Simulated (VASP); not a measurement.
Input of a VASP 6.6.1 run:

Contents of INCAR:

```
SYSTEM = In15P16
ALGO = Normal
EDIFF = 1E-6
ENCUT = 400
GGA = PE
GGA_COMPAT = .False.
ISIF = 2
ISMEAR = -1
LASPH = .True.
LCHARG = .False.
LREAL = Auto
LWAVE = .False.
NBANDS = 158
NELECT = 278.0
NELM = 120
PREC = Accurate
SIGMA = 0.01
```

KPOINTS

```
k-points
0
Gamma
  1 1 1
  0 0 0
```

The input POSCAR:

```
In15P16
1.0
   -5.9082634700      5.9082634700     -5.9082634700
    5.9082634700      5.9082634700      5.9082634700
    5.9082634700     -5.9082634700     -5.9082634700
In P
15 16
Direct
    0.0121670268      0.0130881943      0.0104639037
   -0.0033969372      0.2501217164      0.7372885488
   -0.0036157832      0.4870849979      0.5002404708
    0.0122937984      0.7604621938      0.2633286427
    0.2491965715     -0.0029122770      0.7374766752
    0.2490876562      0.4869540796      0.2474122062
    0.2491920862      0.7499076543      0.0002790160
    0.4863547495     -0.0027498774      0.5003876376
    0.4863159902      0.2501564982      0.2474749996
    0.5021323973      0.5029017435     -0.0098732056
    0.5021438220      0.7399924736      0.7530518100
    0.7592144499      0.0130267549      0.2632527320
    0.7493459834      0.2501748623      0.0003062660
    0.7391404466      0.5028762707      0.7531769737
    0.7492907218      0.7500520284      0.5002820228
    0.0003205680      0.0011918053      0.7496064660
    0.0238281520      0.2500238873      0.5001479733
    0.0003174368      0.4995053987      0.2513694603
   -0.0000068548      0.7519535177      0.0021031560
    0.2494151636      0.0247035361      0.5006326334
    0.2492324534      0.2500043384      0.2749294286
    0.2493216505      0.4989188473     -0.0014855465
    0.2492694355      0.7481599327      0.7492764198
    0.4984031289      0.0011428908      0.2513500807
    0.4982351439      0.2500706015     -0.0015540099
    0.4747323836      0.4755752709      0.7256868320
    0.4981544941      0.7481619637      0.5001230929
    0.7510465677      0.0009050883      0.0021514782
    0.7476350746      0.2501206162      0.7492170115
    0.7475208278      0.4990692299      0.5003955079
    0.7510963285      0.7519293990      0.2510158878
```

Potentials or basis: VASP PAW PBE potentials, release 64 (In_d, P).

Run with:

```console
$ cat potpaw_PBE.64/In_d/POTCAR potpaw_PBE.64/P/POTCAR > POTCAR
$ mpirun -np 1 vasp_gam > vasp.out
```

**Question.** What does it give for the largest force?

**Answer.** 0.011 eV/Å.

Forces in eV/Å, atoms in the order of the input:
```
In   0.000  0.009 -0.001
In  -0.002  0.001  0.010
In  -0.003 -0.008 -0.004
In   0.000  0.003 -0.011
In  -0.008  0.005  0.001
In  -0.007  0.000 -0.002
In   0.004  0.002  0.001
In   0.000 -0.008  0.001
In   0.001 -0.002  0.008
In  -0.003  0.010  0.002
In   0.000  0.000 -0.009
In   0.008  0.005 -0.003
In  -0.001  0.000  0.001
In   0.009  0.000  0.001
In   0.001  0.002  0.001
P    0.000 -0.009 -0.002
P   -0.001 -0.001  0.002
P    0.002  0.002  0.005
P   -0.009 -0.003  0.000
P   -0.002  0.001  0.003
P    0.000  0.003  0.000
P    0.009 -0.003 -0.002
P    0.005  0.001  0.002
P   -0.006  0.000 -0.001
P    0.005 -0.005 -0.008
P    0.000 -0.003 -0.001
P    0.005  0.006  0.002
P   -0.004 -0.004  0.007
P   -0.001 -0.001 -0.007
P   -0.006  0.005 -0.001
P    0.000 -0.009  0.004
```

Caveat: the k points lie up to 0.75 Å⁻¹ apart; the cell carries a net charge on a neutralising background, which shifts energy and pressure.

The PBE single point behind this (31 atoms in its input) took 5.1 min on one MPI rank of Intel Xeon 8481C. The host was shared, so the time is rough.
